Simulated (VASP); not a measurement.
A run of VASP 6.6.1 is set up as follows.

Contents of INCAR:

```
SYSTEM = InH2N
ALGO = Normal ; DIPOL = 0.5 0.5 0.506
EDIFF = 1E-6 ; ENCUT = 520
GGA = PE ; GGA_COMPAT = .False.
IDIPOL = 3 ; ISIF = 2
ISMEAR = 0 ; IVDW = 12
LASPH = .True. ; LCHARG = .True.
LDIPOL = .True. ; LELF = .True.
LREAL = .False. ; LVACPOTAV = .True.
LVHAR = .True. ; LWAVE = .False.
NBANDS = 18 ; NELM = 120
NELMDL = -8 ; PREC = Accurate
SIGMA = 0.02
```

The input KPOINTS:

```
k-points
0
Gamma
  9 9 1
  0 0 0
```

The input POSCAR:

```
InH2N
1.0
    3.7214372364      0.0000000000      0.0000000000
   -1.8607186182      3.0693897003      0.0000000000
    0.0000000000      0.0000000000     32.0000000000
In N H
1 1 2
Direct
    0.3343935810      0.6687871620      0.5119098151
    0.6729848873      0.3459697747      0.4882767614
    0.3208160956      0.6416321912      0.5658128158
    0.6718054360      0.3436108721      0.4561881076
```

Potentials or basis: VASP PAW PBE potentials, release 64 (In_d, N, H).

Launch:

```bash
$ cat potpaw_PBE.64/In_d/POTCAR potpaw_PBE.64/N/POTCAR potpaw_PBE.64/H/POTCAR > POTCAR
$ mpirun -np 1 vasp_std > vasp.out
```

(1) What does it give for the dispersion energy per atom?

(2) Predict the band gap on the k mesh.

(3) What does it give for the largest force?

Results:

(1) -0.069 eV.

(2) 2.05 eV.

(3) 0.052 eV/Å.

Caveat: the cell differs from its parent crystal (strain along x +0.050, then relaxed in part); spin-orbit coupling is left out, which moves the levels of the heavy elements.

The PBE+D3(BJ) single point behind this (4 atoms in its input) took 7.4 min on one MPI rank of Intel Xeon 8259CL. The host was shared with other jobs.
